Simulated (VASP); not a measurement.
# CoPdO2 (R-3m) in VASP: electric field gradients with PBE

Aim: the electric field gradients of CoPdO2 with PBE.

Everything below comes from runs of VASP 6.6.1. Logs are shortened: lines on timing, memory, paths and dates and some standing lists are left out, and cuts for length are marked.

## 1. The cell of the first run

The structure is trigonal, space group R-3m (No. 166). Conventional cell: a = 2.845 Å, b = 2.845 Å, c = 17.880 Å, α = 90.00°, β = 90.00°, γ = 120.00°. Within 2.5 Å of Co (site symmetry -3m) lie 6 O at 1.91 Å. Pd (site symmetry -3m) has 2 O at 2.01 Å within 2.7 Å. O (site symmetry 3m) has 3 Co at 1.91 Å and 1 Pd at 2.01 Å and 3 O at 2.55 Å within 2.6 Å.

## 2. Electric field gradients, PBE, collinear spin, ferromagnetic start

Input file INCAR:

```
  PREC = Accurate
  ENCUT = 520
  EDIFF = 1E-8
  ISMEAR = -1
  SIGMA = 0.05
  LREAL = False
  LASPH = True
  NELM = 150
  ALGO = Normal
  ISIF = 2
  LWAVE = False
  LCHARG = False
  ISPIN = 2
  MAGMOM = 3 0 0 0
  LORBIT = 11
  LMAXMIX = 4
  GGA = PE
  LEFG = True
  NBANDS = 28
```

Input file KPOINTS:

```
Automatic mesh
0
Gamma
  13 13 13
```

Input file POSCAR:

```
CoPdO2
1.0
    1.4224995077      0.8212804737      5.9600000000
   -1.4224995077      0.8212804737      5.9600000000
    0.0000000000     -1.6425609474      5.9600000000
Co Pd O
1 1 2
Direct
    0.5000000000      0.5000000000      0.5000000000
    0.0000000000      0.0000000000      0.0000000000
    0.1121500000      0.1121500000      0.1121500000
    0.8878500000      0.8878500000      0.8878500000
```

Potentials or basis: VASP PAW PBE potentials, release 64 (Co, Pd, O).

Started as:

```
> cat potpaw_PBE.64/Co/POTCAR potpaw_PBE.64/Pd/POTCAR potpaw_PBE.64/O/POTCAR > POTCAR
> mpirun -np 1 vasp_std > vasp.out
```

OUTCAR:

```text
PREC = Accurate
   ENCUT = 520
   EDIFF = 1E-8
   ISMEAR = -1
   LREAL = False
   LASPH = True
   NELM = 150
   ISIF = 2
   ISPIN = 2
   LORBIT = 11
   GGA = PE

 ion  position               nearest neighbor table
   1  0.500  0.500  0.500-   3 1.91   3 1.91   4 1.91   4 1.91   3 1.91   4 1.91
   2  0.000  0.000  0.000-   3 2.01   4 2.01
   3  0.112  0.112  0.112-   1 1.91   1 1.91   1 1.91   2 2.01
   4  0.888  0.888  0.888-   1 1.91   1 1.91   1 1.91   2 2.01

  LATTYP: Found a trigonal (rhomboedric) cell.
 ALAT       =     6.1822007785
 COS(alpha) =     0.8941116858

  Lattice vectors:

 A1 = (   1.4224995077,   0.8212804737,   5.9600000000)
 A2 = (  -1.4224995077,   0.8212804737,   5.9600000000)
 A3 = (   0.0000000000,  -1.6425609474,   5.9600000000)

Analysis of symmetry for initial positions (statically):
=====================================================================
 Subroutine PRICEL returns:
 Original cell was already a primitive cell.

 Routine SETGRP: Setting up the symmetry group for a
 trigonal (rhombohedral) supercell.

 Subroutine GETGRP returns: Found 12 space group operations
 (whereof 12 operations were pure point group operations)
 out of a pool of 12 trial point group operations.

The static configuration has the point symmetry D_3d.

Analysis of symmetry for dynamics (positions and initial velocities):
=====================================================================
 Subroutine PRICEL returns:
 Original cell was already a primitive cell.

 Routine SETGRP: Setting up the symmetry group for a
 trigonal (rhombohedral) supercell.

 Subroutine GETGRP returns: Found 12 space group operations
 (whereof 12 operations were pure point group operations)
 out of a pool of 12 trial point group operations.

The dynamic configuration has the point symmetry D_3d.

Analysis of structural, dynamic, and magnetic symmetry:
=====================================================================
 Subroutine PRICEL returns:
 Original cell was already a primitive cell.

 Routine SETGRP: Setting up the symmetry group for a
 trigonal (rhombohedral) supercell.

 Subroutine GETGRP returns: Found 12 space group operations
 (whereof 12 operations were pure point group operations)
 out of a pool of 12 trial point group operations.

The overall configuration has the point symmetry D_3d.

 Subroutine INISYM returns: Found 12 space group operations
 (whereof 12 operations are pure point group operations),
 and found     1 'primitive' translations

----------------------------------------------------------------------------------------

                                     Primitive cell

  volume of cell :      41.7774

  direct lattice vectors                    reciprocal lattice vectors
     1.422499508  0.821280474  5.960000000     0.351493971  0.202935138  0.055928412
    -1.422499508  0.821280474  5.960000000    -0.351493971  0.202935138  0.055928412
     0.000000000 -1.642560947  5.960000000     0.000000000 -0.405870277  0.055928412

  length of vectors
     6.182200779  6.182200779  6.182200779     0.409705588  0.409705588  0.409705588

  position of ions in fractional coordinates (direct lattice)
     0.500000000  0.500000000  0.500000000
     0.000000000  0.000000000  0.000000000
     0.112150000  0.112150000  0.112150000
     0.887850000  0.887850000  0.887850000

  ion indices of the primitive-cell ions
   primitive index   ion index
                 1           1
                 2           2
                 3           3
                 4           4

----------------------------------------------------------------------------------------

 KPOINTS: Automatic mesh

Automatic generation of k-mesh.
 Grid dimensions read from file:
 generate k-points for:   13   13   13

 Generating k-lattice:

  Cartesian coordinates                     Fractional coordinates (reciprocal lattice)
     0.027037998  0.015610395  0.004302186     0.076923077 -0.000000000 -0.000000000
    -0.027037998  0.015610395  0.004302186    -0.000000000  0.076923077 -0.000000000
     0.000000000 -0.031220791  0.004302186    -0.000000000 -0.000000000  0.076923077

  Length of vectors
     0.031515814  0.031515814  0.031515814

  Shift w.r.t. Gamma in fractional coordinates (k-lattice)
     0.000000000  0.000000000  0.000000000

 Subroutine IBZKPT returns following result:
 ===========================================

 Found    231 irreducible k-points:

 Following reciprocal coordinates:
            Coordinates               Weight
  0.000000  0.000000  0.000000      1.000000
  0.076923 -0.000000 -0.000000      6.000000
  0.153846 -0.000000 -0.000000      6.000000
  0.230769 -0.000000  0.000000      6.000000
  0.307692 -0.000000 -0.000000      6.000000
  0.384615 -0.000000 -0.000000      6.000000
[... 16 lines left out ...]
  0.384615  0.153846 -0.000000     12.000000
  0.461538  0.153846 -0.000000     12.000000
 [... further k-points ...]
   k-points           NKPTS =    231   k-points in BZ     NKDIM =    231   number of bands    NBANDS=     28
   number of dos      NEDOS =    301   number of ions     NIONS =      4
   total plane-waves  NPLWV = 110592
   dimension x,y,z NGX =    48 NGY =   48 NGZ =   48
   dimension x,y,z NGXF=    96 NGYF=   96 NGZF=   96
   ions per type =               1   1   2
   NGX,Y,Z   is equivalent  to a cutoff of  12.91, 12.91, 12.91 a.u.
   NGXF,Y,Z  is equivalent  to a cutoff of  25.82, 25.82, 25.82 a.u.
 SYSTEM =  unknown system
   PREC   = accura    normal or accurate (medium, high low for compatibility)
   ISTART =      0    job   : 0-new  1-cont  2-samecut
   ICHARG =      2    charge: 1-file 2-atom 10-const
   ISPIN  =      2    spin polarized calculation?
   LNONCOLLINEAR =      F non collinear calculations
   LSORBIT =      F    spin-orbit coupling
   LASPH  =      T    aspherical Exc in radial PAW
   ENCUT  =  520.0 eV  38.22 Ry    6.18 a.u.  11.49 11.49 11.49*2*pi/ulx,y,z
   NELM   =    150;   NELMIN=  2; NELMDL= -5     # of ELM steps
   EDIFF  = 0.1E-07   stopping-criterion for ELM
   LREAL  =      F    real-space projection
   EDIFFG = 0.1E-06   stopping-criterion for IOM
   NSW    =      0    number of steps for IOM
   IBRION =     -1    ionic relax: 0-MD 1-quasi-New 2-CG
   NFREE  =      0    steps in history (QN), initial steepest desc. (CG)
   ISIF   =      2    stress and relaxation
   ISYM   =      2    0-nonsym 1-usesym 2-fastsym
   POTIM  = 0.5000    time-step for ionic-motion
   TEBEG  =    0.0;   TEEND  =   0.0 temperature during run
   PSTRESS=    0.0 pullay stress
   NELECT =      31.0000    total number of electrons
   NUPDOWN=      -1.0000    fix difference up-down
   EMIN   =  10.00;   EMAX   =-10.00  energy-range for DOS
   EFERMI =   0.00;   METHOD = LEGACY
   ISMEAR =    -1;   SIGMA  =   0.05  broadening in eV -4-tet -1-fermi 0-gaus
   EFERMI_NEDOS =   21; number of points for ismear=-14 and -15
   IALGO  =     38    algorithm
   IMIX   =      4    mixing-type and parameters
     AMIX     =   0.40;   BMIX     =  1.00
     AMIX_MAG =   1.60;   BMIX_MAG =  1.00
  volume/ion in A,a.u.               =      10.44        70.48
  Fermi-wavevector in a.u.,A,eV,Ry     =   1.482114  2.800790 29.887410  2.196663
  Thomas-Fermi vector in A             =   2.595941
   LORBIT       =     11    0 simple, 1 ext, 2 COOP (PROOUT), +10 PAW based schemes
   GGA     = PE    functional components
   LHFCALC =     F    Hartree Fock is set to
   AEXX    =    0.0000 exact exchange contribution
   IVDW    =     0    specifies the selected vdW correction
   LEPSILON=     F    determine dielectric tensor
   LRPA    =     F    only Hartree local field effects (RPA)
 spin polarized calculation
  energy-cutoff  :      520.00
  volume of cell :       41.78
 maximum number of plane-waves:      1143
 NGX is ok and might be reduce to    48

 number of electron      30.9999998 magnetization      -0.0000475

 number of electron      30.9999998 magnetization       0.0000164

 Free energy of the ion-electron system (eV)
  ---------------------------------------------------
  ext. energy  EPLUGINS =         0.00000000
  ---------------------------------------------------
  free energy    TOTEN  =       -25.59616802 eV

  energy without entropy =      -25.58702958  energy(sigma->0) =      -25.59159880

 E-fermi :   7.5717     XC(G=0): -12.3860

 val. band max:        7.5662696987   @ k =  -0.3846   0.2308   0.2308
 cond. band min:       7.7540518473   @ k =   0.4615   0.4615  -0.0000
 fundamental gap:      0.1877821485
 Fermi energy:         7.5716564281

 spin component 1

 k-point     1 :       0.0000    0.0000    0.0000
  band No.  band energies     occupation
      1     -13.2062      1.00000
      2     -11.3915      1.00000
      3      -0.8109      1.00000
      4       1.6888      1.00000
      5       1.6888      1.00000
      6       2.6390      1.00000
[... 709 lines left out ...]
     26      23.7540      0.00000
     27      25.5825      0.00000

 [... further k-points ...]

 spin component 2

 k-point     1 :       0.0000    0.0000    0.0000
  band No.  band energies     occupation
      1     -13.2062      1.00000
      2     -11.3915      1.00000
      3      -0.8109      1.00000
      4       1.6888      1.00000
      5       1.6888      1.00000
      6       2.6390      1.00000
[... 709 lines left out ...]
     26      23.7540      0.00000
     27      25.5825      0.00000

 [... further k-points ...]

 [bands above 27 left out]

------------------------ aborting loop because EDIFF is reached ----------------------------------------

  FORCE on cell =-STRESS in cart. coord.  units (eV):
  Direction    XX          YY          ZZ          XY          YZ          ZX
  --------------------------------------------------------------------------------------
  -------------------------------------------------------------------------------------
  Total        0.4671020      0.4671020      0.1604013      0.0000000     -0.0000000      0.0000000
  in kB       17.9135302     17.9135302      6.1514473      0.0000000     -0.0000000      0.0000000
  external PRESSURE =      13.9928359 kB  Pullay stress =       0.0000000 kB

 VOLUME and BASIS-vectors are now :
 -----------------------------------------------------------------------------
  energy-cutoff  :      520.00
  volume of cell :       41.78
      direct lattice vectors                 reciprocal lattice vectors
     1.422499508  0.821280474  5.960000000     0.351493971  0.202935138  0.055928412
    -1.422499508  0.821280474  5.960000000    -0.351493971  0.202935138  0.055928412
     0.000000000 -1.642560947  5.960000000     0.000000000 -0.405870277  0.055928412

 POSITION                                       TOTAL-FORCE (eV/Angst)
 -----------------------------------------------------------------------------------
      0.00000      0.00000      8.94000         0.000000     -0.000000      0.000000
      0.00000      0.00000      0.00000        -0.000000     -0.000000      0.000000
      0.00000      0.00000      2.00524        -0.000000      0.000000      0.153484
      0.00000      0.00000     15.87476        -0.000000     -0.000000     -0.153484
 -----------------------------------------------------------------------------------
    total drift:                               -0.000000     -0.000000      0.000000

  FREE ENERGIE OF THE ION-ELECTRON SYSTEM (eV)
  ---------------------------------------------------
  free  energy   TOTEN  =       -25.5961680204 eV

  energy  without entropy=      -25.5870295775  energy(sigma->0) =      -25.59159880

 Electric field gradients (V/A^2)
---------------------------------------------------------------------
 ion       V_xx      V_yy      V_zz      V_xy      V_xz      V_yz
---------------------------------------------------------------------
   1     -12.901   -12.901    25.802    -0.000     0.000     0.000
   2      -9.825    -9.825    19.650    -0.000     0.000    -0.000
   3     -16.065   -16.065    32.131     0.000    -0.000    -0.000
   4     -16.065   -16.065    32.131    -0.000     0.000    -0.000
---------------------------------------------------------------------

 Electric field gradients after diagonalization (V/A^2)
 (convention: |V_zz| > |V_xx| > |V_yy|)
----------------------------------------------------------------------
 ion       V_xx      V_yy      V_zz     asymmetry (V_yy - V_xx)/ V_zz
----------------------------------------------------------------------
   1     -12.901   -12.901    25.802       0.000
   2      -9.825    -9.825    19.650       0.000
   3     -16.065   -16.065    32.131       0.000
   4     -16.065   -16.065    32.131       0.000
----------------------------------------------------------------------

           NMR quadrupolar parameters

 Cq : quadrupolar parameter    Cq=e*Q*V_zz/h
 eta: asymmetry parameters     (V_yy - V_xx)/ V_zz
 Q  : nuclear electric quadrupole moment in mb (millibarn)
----------------------------------------------------------------------
 ion       Cq(MHz)       eta       Q (mb)
----------------------------------------------------------------------
   1       0.062       0.000       1.000
   2       0.048       0.000       1.000
   3       0.078       0.000       1.000
   4       0.078       0.000       1.000
----------------------------------------------------------------------

 total charge

# of ion       s       p       d       tot
------------------------------------------
    1        0.424   0.647   7.317   8.388
    2        0.471   0.457   8.449   9.378
    3        1.560   3.434   0.000   4.994
    4        1.560   3.434   0.000   4.994
--------------------------------------------------
tot          4.015   7.973  15.767  27.754

 magnetization (x)

# of ion       s       p       d       tot
------------------------------------------
    1        0.000   0.000   0.000   0.000
    2       -0.000   0.000  -0.000  -0.000
    3       -0.000  -0.000   0.000  -0.000
    4       -0.000  -0.000   0.000  -0.000
--------------------------------------------------
tot         -0.000  -0.000   0.000   0.000
```

It took 38 min on 1 thread of Intel Xeon Platinum 8488C (Sapphire Rapids), shared host; peak memory 0.72 GiB.

What came out:

```yaml
Free_energy: -25.5962 eV
Pressure: 1.4 GPa
Largest_force: 0.153 eV/Å
Net_moment: 0.00 μB per cell
Largest_electric_field_gradient_by_atom: Co +25.8; Pd +19.6; O +32.1 V/Å²
Valence_electrons_inside_the_program's_atomic_spheres: Co 8.39; Pd 9.38; O 4.99
```

Forces on the atoms (eV/Å):
```
Co   0.000  0.000  0.000
Pd   0.000  0.000  0.000
O    0.000  0.000  0.153
O    0.000  0.000 -0.153
```

Electric field gradients, principal values (V/Å²):
| atom | least | middle | greatest (by size) |
| --- | --- | --- | --- |
| 1 Co | -12.901 | -12.901 | 25.802 |
| 2 Pd | -9.825 | -9.825 | 19.650 |
| 3 O | -16.065 | -16.065 | 32.131 |
| 4 O | -16.065 | -16.065 | 32.131 |

Caveat: the moments typed at the start vanished in this run; without QUAD_EFG the Cq values of the log hold for a quadrupole moment of 1 mb, not for the nuclei; semilocal functionals often make such compounds metallic where correlation or magnetic order opens a gap, which also shifts bond lengths. With open d or f shells a metallic result of PBE can be an artefact of self-interaction; +U or a hybrid may open a gap.
